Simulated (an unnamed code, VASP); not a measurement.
## InSe in VASP and in the unnamed code

```
In Se
1.0
     5.91672   -2.04430    0.06494
     5.91672    2.04430    0.06494
    -1.56522    0.00000    3.92758
In Se
2 2
Direct
  0.88208 0.88208 0.98935
  0.11792 0.11792 0.01065
  0.64765 0.64765 0.62276
  0.35235 0.35235 0.37724
```

Alike in both runs: task single point; functional PBEsol; dispersion D3(BJ); k mesh 10 × 10 × 10; occupations gaussian, width 0.02 eV; no spin polarisation.

|  | VASP | unnamed code |
| --- | --- | --- |
| version | VASP 6.6.1 | unnamed code |
| potentials or method | VASP PAW PBE potentials, release 64 (In_d, Se) | scalar-relativistic, plane waves, PAW |
| plane-wave cutoff (eV) | 520 | 420 |
| valence electrons in the cell | 38 | 58 |

|  | VASP | unnamed code | unnamed code less VASP |
| --- | --- | --- | --- |
| gap on the k mesh at the Fermi level (eV) | 0.12 | 0.12 | +0.006 |
| least direct gap on the mesh (eV) | 0.84 | 0.85 | +0.007 |

VASP's potentials were made for PBE, not for PBEsol. VASP's potentials hold 38 valence electrons a cell and the unnamed code's 58, so a difference there can come from the potentials and not from the codes.

How long it took:

- unnamed code: 44 s of wall time on 1 thread of an AMD EPYC 7R43 (Zen 3), started by `dft run input.yaml --threads 1 --pin off --max-ram 2560MiB --backend cpu --events-out ev --progress --plain --runs-dir out`.

Each time is that of a single run on a shared host, so it is rough. A run may also have computed things that aren't shown. The unnamed code was a development build. These times show the scale of the cost.
